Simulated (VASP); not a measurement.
# ReHg (Pm-3m) in VASP: single point with PBE

Aim: the single point of ReHg with PBE.

All numbers are computed with VASP 6.6.1; they aren't measurements. Logs are shortened: lines on timing, memory, paths and dates and some standing lists are left out, and cuts for length are marked.

## 1. The cell of the first run

It takes space group Pm-3m (No. 221, cubic). The conventional cell has a = 3.254 Å, b = 3.254 Å, c = 3.254 Å, α = 90.00°, β = 90.00°, γ = 90.00°. Re (site symmetry m-3m) has 8 Hg at 2.82 Å and 6 Re at 3.25 Å within 3.7 Å. Hg (site symmetry m-3m) has 8 Re at 2.82 Å and 6 Hg at 3.25 Å within 3.7 Å.

The cell was generated, and may not be a known phase.

## 2. Single point, PBE, collinear spin

The input, INCAR:

```
SYSTEM = ReHg
PREC = Accurate ; ENCUT = 600
EDIFF = 1E-6 ; ISMEAR = 0
SIGMA = 0.1 ; LREAL = .FALSE.
LASPH = .TRUE. ; NELM = 200
ALGO = Normal ; ISIF = 2
LWAVE = .FALSE. ; LCHARG = .TRUE.
ISPIN = 2 ; MAGMOM = 1 0
LORBIT = 11 ; LMAXMIX = 4
GGA = PE ; LELF = .TRUE.
LVHAR = .TRUE. ; NBANDS = 20
GGA_COMPAT = .FALSE.
```

The input, KPOINTS:

```
Automatic mesh
0
G
  6 6 6
  0 0 0
```

The input, POSCAR:

```
ReHg
1.0
    3.2535866180      0.0000000000      0.0000000000
    0.0000000000      3.2535866180      0.0000000000
    0.0000000000      0.0000000000      3.2535866180
Re Hg
1 1
Direct
    0.5000000000      0.5000000000      0.5000000000
    0.0000000000      0.0000000000      0.0000000000
```

Potentials or basis: VASP PAW PBE potentials, release 64 (Re, Hg).

Command:

```console
$ cat potpaw_PBE.64/Re/POTCAR potpaw_PBE.64/Hg/POTCAR > POTCAR
$ mpirun -np 1 vasp_std > vasp.out
```

OUTCAR:

```text
SYSTEM = ReHg
   PREC = Accurate
   ENCUT = 600
   EDIFF = 1E-6
   ISMEAR = 0
   LREAL = .FALSE.
   LASPH = .TRUE.
   NELM = 200
   ISIF = 2
   ISPIN = 2
   LORBIT = 11
   GGA = PE

 ion  position               nearest neighbor table
   1  0.500  0.500  0.500-   2 2.82   2 2.82   2 2.82   2 2.82   2 2.82   2 2.82   2 2.82   2 2.82

   2  0.000  0.000  0.000-   1 2.82   1 2.82   1 2.82   1 2.82   1 2.82   1 2.82   1 2.82   1 2.82

  LATTYP: Found a simple cubic cell.
 ALAT       =     3.2535866180

  Lattice vectors:

 A1 = (   3.2535866180,   0.0000000000,   0.0000000000)
 A2 = (   0.0000000000,   3.2535866180,   0.0000000000)
 A3 = (   0.0000000000,   0.0000000000,   3.2535866180)

Analysis of symmetry for initial positions (statically):
=====================================================================
 Subroutine PRICEL returns:
 Original cell was already a primitive cell.

 Routine SETGRP: Setting up the symmetry group for a
 simple cubic supercell.

 Subroutine GETGRP returns: Found 48 space group operations
 (whereof 48 operations were pure point group operations)
 out of a pool of 48 trial point group operations.

The static configuration has the point symmetry O_h .

Analysis of symmetry for dynamics (positions and initial velocities):
=====================================================================
 Subroutine PRICEL returns:
 Original cell was already a primitive cell.

 Routine SETGRP: Setting up the symmetry group for a
 simple cubic supercell.

 Subroutine GETGRP returns: Found 48 space group operations
 (whereof 48 operations were pure point group operations)
 out of a pool of 48 trial point group operations.

The dynamic configuration has the point symmetry O_h .

Analysis of structural, dynamic, and magnetic symmetry:
=====================================================================
 Subroutine PRICEL returns:
 Original cell was already a primitive cell.

 Routine SETGRP: Setting up the symmetry group for a
 simple cubic supercell.

 Subroutine GETGRP returns: Found 48 space group operations
 (whereof 48 operations were pure point group operations)
 out of a pool of 48 trial point group operations.

The overall configuration has the point symmetry O_h .

 Subroutine INISYM returns: Found 48 space group operations
 (whereof 48 operations are pure point group operations),
 and found     1 'primitive' translations

----------------------------------------------------------------------------------------

                                     Primitive cell

  volume of cell :      34.4419

  direct lattice vectors                    reciprocal lattice vectors
     3.253586618  0.000000000  0.000000000     0.307353121  0.000000000  0.000000000
     0.000000000  3.253586618  0.000000000     0.000000000  0.307353121  0.000000000
     0.000000000  0.000000000  3.253586618     0.000000000  0.000000000  0.307353121

  length of vectors
     3.253586618  3.253586618  3.253586618     0.307353121  0.307353121  0.307353121

  position of ions in fractional coordinates (direct lattice)
     0.500000000  0.500000000  0.500000000
     0.000000000  0.000000000  0.000000000

  ion indices of the primitive-cell ions
   primitive index   ion index
                 1           1
                 2           2

----------------------------------------------------------------------------------------

 KPOINTS: Automatic mesh

Automatic generation of k-mesh.
 Grid dimensions read from file:
 generate k-points for:    6    6    6

 Generating k-lattice:

  Cartesian coordinates                     Fractional coordinates (reciprocal lattice)
     0.051225520  0.000000000  0.000000000     0.166666667  0.000000000  0.000000000
     0.000000000  0.051225520  0.000000000     0.000000000  0.166666667  0.000000000
     0.000000000  0.000000000  0.051225520     0.000000000  0.000000000  0.166666667

  Length of vectors
     0.051225520  0.051225520  0.051225520

  Shift w.r.t. Gamma in fractional coordinates (k-lattice)
     0.000000000  0.000000000  0.000000000

 Subroutine IBZKPT returns following result:
 ===========================================

 Found     20 irreducible k-points:

 Following reciprocal coordinates:
            Coordinates               Weight
  0.000000  0.000000  0.000000      1.000000
  0.166667  0.000000  0.000000      6.000000
  0.333333  0.000000  0.000000      6.000000
  0.500000  0.000000  0.000000      3.000000
  0.166667  0.166667  0.000000     12.000000
  0.333333  0.166667  0.000000     24.000000
[... 12 lines left out ...]
  0.500000  0.500000  0.333333      6.000000
  0.500000  0.500000  0.500000      1.000000
   k-points           NKPTS =     20   k-points in BZ     NKDIM =     20   number of bands    NBANDS=     20
   number of dos      NEDOS =    301   number of ions     NIONS =      2
   total plane-waves  NPLWV =  21952
   dimension x,y,z NGX =    28 NGY =   28 NGZ =   28
   dimension x,y,z NGXF=    56 NGYF=   56 NGZF=   56
   ions per type =               1   1
   NGX,Y,Z   is equivalent  to a cutoff of  14.31, 14.31, 14.31 a.u.
   NGXF,Y,Z  is equivalent  to a cutoff of  28.61, 28.61, 28.61 a.u.
 SYSTEM =  ReHg
   PREC   = accura    normal or accurate (medium, high low for compatibility)
   ISTART =      0    job   : 0-new  1-cont  2-samecut
   ICHARG =      2    charge: 1-file 2-atom 10-const
   ISPIN  =      2    spin polarized calculation?
   LNONCOLLINEAR =      F non collinear calculations
   LSORBIT =      F    spin-orbit coupling
   LASPH  =      T    aspherical Exc in radial PAW
   ENCUT  =  600.0 eV  44.10 Ry    6.64 a.u.   6.50  6.50  6.50*2*pi/ulx,y,z
   NELM   =    200;   NELMIN=  2; NELMDL= -5     # of ELM steps
   EDIFF  = 0.1E-05   stopping-criterion for ELM
   LREAL  =      F    real-space projection
   EDIFFG = 0.1E-04   stopping-criterion for IOM
   NSW    =      0    number of steps for IOM
   IBRION =     -1    ionic relax: 0-MD 1-quasi-New 2-CG
   NFREE  =      0    steps in history (QN), initial steepest desc. (CG)
   ISIF   =      2    stress and relaxation
   ISYM   =      2    0-nonsym 1-usesym 2-fastsym
   POTIM  = 0.5000    time-step for ionic-motion
   TEBEG  =    0.0;   TEEND  =   0.0 temperature during run
   PSTRESS=    0.0 pullay stress
   NELECT =      19.0000    total number of electrons
   NUPDOWN=      -1.0000    fix difference up-down
   EMIN   =  10.00;   EMAX   =-10.00  energy-range for DOS
   EFERMI =   0.00;   METHOD = LEGACY
   ISMEAR =     0;   SIGMA  =   0.10  broadening in eV -4-tet -1-fermi 0-gaus
   EFERMI_NEDOS =   21; number of points for ismear=-14 and -15
   IALGO  =     38    algorithm
   IMIX   =      4    mixing-type and parameters
     AMIX     =   0.40;   BMIX     =  1.00
     AMIX_MAG =   1.60;   BMIX_MAG =  1.00
  volume/ion in A,a.u.               =      17.22       116.21
  Fermi-wavevector in a.u.,A,eV,Ry     =   1.342653  2.537246 24.527440  1.802716
  Thomas-Fermi vector in A             =   2.470789
   LORBIT       =     11    0 simple, 1 ext, 2 COOP (PROOUT), +10 PAW based schemes
   GGA     = PE    functional components
   LHFCALC =     F    Hartree Fock is set to
   AEXX    =    0.0000 exact exchange contribution
   IVDW    =     0    specifies the selected vdW correction
   LEPSILON=     F    determine dielectric tensor
   LRPA    =     F    only Hartree local field effects (RPA)
 spin polarized calculation
 Gauss-broadening in eV      SIGMA  =   0.10
  energy-cutoff  :      600.00
  volume of cell :       34.44
 maximum number of plane-waves:      1189
 NGX is ok and might be reduce to    28

 number of electron      18.9999999 magnetization       0.0021415

 Free energy of the ion-electron system (eV)
  ---------------------------------------------------
  ext. energy  EPLUGINS =         0.00000000
  ---------------------------------------------------
  free energy    TOTEN  =        -9.95312313 eV

  energy without entropy =       -9.93591977  energy(sigma->0) =       -9.94452145

 E-fermi :   6.0818     XC(G=0): -12.7933

 val. band max:        6.0699430069   @ k =   0.3333   0.3333   0.1667
 cond. band min:       6.1614692438   @ k =   0.3333   0.3333   0.3333
 fundamental gap:      0.0915262369
 Fermi energy:         6.0817756267

 spin component 1

 k-point     1 :       0.0000    0.0000    0.0000
  band No.  band energies     occupation
      1      -4.6528      1.00000
      2      -2.8295      1.00000
      3      -2.8295      1.00000
      4      -1.4159      1.00000
      5      -1.4159      1.00000
      6      -1.4159      1.00000
[... 12 lines left out ...]
     19      22.1854      0.00000
     20      22.1854      0.00000
[... 415 lines left out ...]
 k-point    20 :       0.5000    0.5000    0.5000
  band No.  band energies     occupation
      1      -2.2750      1.00000
      2      -2.2750      1.00000
      3      -2.2750      1.00000
      4      -0.5246      1.00000
      5      -0.5246      1.00000
      6       1.9608      1.00000
[... 12 lines left out ...]
     19      32.3795      0.00000
     20      32.4663      0.00000
 Fermi energy:         6.0817756267

 spin component 2

 k-point     1 :       0.0000    0.0000    0.0000
  band No.  band energies     occupation
      1      -4.6523      1.00000
      2      -2.8294      1.00000
      3      -2.8294      1.00000
      4      -1.4157      1.00000
      5      -1.4157      1.00000
      6      -1.4157      1.00000
[... 12 lines left out ...]
     19      22.1855      0.00000
     20      22.1855      0.00000
[... 415 lines left out ...]
 k-point    20 :       0.5000    0.5000    0.5000
  band No.  band energies     occupation
      1      -2.2749      1.00000
      2      -2.2749      1.00000
      3      -2.2749      1.00000
      4      -0.5246      1.00000
      5      -0.5246      1.00000
      6       1.9617      1.00000
[... 12 lines left out ...]
     19      32.3804      0.00000
     20      32.4385      0.00000

------------------------ aborting loop because EDIFF is reached ----------------------------------------

  FORCE on cell =-STRESS in cart. coord.  units (eV):
  Direction    XX          YY          ZZ          XY          YZ          ZX
  --------------------------------------------------------------------------------------
  -------------------------------------------------------------------------------------
  Total        0.2818872      0.2818872      0.2818872      0.0000000      0.0000000      0.0000000
  in kB       13.1129036     13.1129036     13.1129036      0.0000000      0.0000000      0.0000000
  external PRESSURE =      13.1129036 kB  Pullay stress =       0.0000000 kB

 VOLUME and BASIS-vectors are now :
 -----------------------------------------------------------------------------
  energy-cutoff  :      600.00
  volume of cell :       34.44
      direct lattice vectors                 reciprocal lattice vectors
     3.253586618  0.000000000  0.000000000     0.307353121  0.000000000  0.000000000
     0.000000000  3.253586618  0.000000000     0.000000000  0.307353121  0.000000000
     0.000000000  0.000000000  3.253586618     0.000000000  0.000000000  0.307353121

 POSITION                                       TOTAL-FORCE (eV/Angst)
 -----------------------------------------------------------------------------------
      1.62679      1.62679      1.62679         0.000000      0.000000      0.000000
      0.00000      0.00000      0.00000         0.000000      0.000000      0.000000
 -----------------------------------------------------------------------------------
    total drift:                               -0.000000      0.000000     -0.000000

  FREE ENERGIE OF THE ION-ELECTRON SYSTEM (eV)
  ---------------------------------------------------
  free  energy   TOTEN  =        -9.9531231329 eV

  energy  without entropy=       -9.9359197657  energy(sigma->0) =       -9.94452145

 total charge

# of ion       s       p       d       tot
------------------------------------------
    1        0.450   0.404   4.745   5.599
    2        0.795   0.690   9.244  10.729
--------------------------------------------------
tot          1.245   1.094  13.989  16.328

 magnetization (x)

# of ion       s       p       d       tot
------------------------------------------
    1        0.000   0.000   0.002   0.002
    2       -0.000   0.000   0.000   0.000
--------------------------------------------------
tot          0.000   0.000   0.002   0.002
```

Wall time 59 s (1 thread of Intel Xeon 8481C, shared host); peak memory 0.19 GiB.

Results:

| Property | Result |
| --- | --- |
| Free energy | -9.9531 eV |
| Pressure | 1.3 GPa |
| Net moment | 0.00 μB per cell |
| Valence electrons inside the program's atomic spheres | Re 5.60; Hg 10.73 |

Caveat: spin-orbit coupling is left out, which moves the levels of the heavy elements.
